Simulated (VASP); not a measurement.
Sc3Cu:

```xyz
4
Lattice="-1.9955 1.9955 4.4575 1.9955 -1.9955 4.4575 1.9955 1.9955 -4.4575" Properties=species:S:1:pos:R:3 pbc="T T T"
Sc    0.0000    0.0000    4.4575
Sc    1.9955    0.0000    2.2288
Sc    0.0000    1.9955    2.2288
Cu    0.0000    0.0000    0.0000
```

```yaml
Program: VASP 6.6.1
Task: relaxation of cell and atoms
Functional: PBE
Potentials_or_basis: VASP PAW PBE potentials, release 64 (Sc_sv, Cu)
Cutoff: 600 eV
k_mesh: 6 × 6 × 6
Occupations: gaussian, width 0.1 eV
Spin: no spin polarisation
```

At the start: pressure 12.2 GPa; volume 17.75 Å³/atom.

Question: How do energy, volume and symmetry change on relaxing?

Answer: Over 8 steps the energy falls by 106.8 meV/atom and the volume is 20.91 Å³/atom (+17.8 %); space group I4/mmm (No. 139, to 0.1 Å) before and after.

Step by step:
| step | energy change (eV) | largest force (eV/Å) | pressure (GPa) | volume (Å³) |
| --- | --- | --- | --- | --- |
| 1 | 0.0000 | 0.0000 | 12.18 | 71.00 |
| 2 | -0.3993 | 0.0000 | -1.69 | 85.79 |
| 3 | -0.4134 | 0.0000 | 0.02 | 83.13 |
| 4 | -0.4133 | 0.0000 | -0.12 | 83.38 |
| 5 | -0.4154 | 0.0000 | -0.14 | 83.42 |
| 6 | -0.4212 | 0.0000 | -0.16 | 83.52 |
| 7 | -0.4270 | 0.0000 | -0.25 | 83.67 |
| 8 | -0.4271 | 0.0000 | -0.22 | 83.65 |

Final structure:
```cif
data_structure
_symmetry_space_group_name_H-M 'P 1'
_symmetry_Int_Tables_number 1
_cell_length_a 5.6872
_cell_length_b 5.6872
_cell_length_c 5.6872
_cell_angle_alpha 137.286
_cell_angle_beta 137.286
_cell_angle_gamma 61.998
_cell_volume 83.65
loop_
_atom_site_label
_atom_site_type_symbol
_atom_site_fract_x
_atom_site_fract_y
_atom_site_fract_z
_atom_site_occupancy
Sc1 Sc 0.50000 0.50000 0.00000 1
Sc2 Sc 0.25000 0.75000 0.50000 1
Sc3 Sc 0.75000 0.25000 0.50000 1
Cu1 Cu 0.00000 0.00000 0.00000 1
```

Caveat: the volume moved by over 15 % at a fixed basis, so the end points are rough.

Timing: the PBE cell relaxation behind this (4 atoms in its input) took 8.5 min of wall time on one MPI rank of Intel Xeon 6975P-C (Granite Rapids). Launch command: `mpirun -np 1 vasp_std > vasp.out`. The host was shared, so the time is rough.
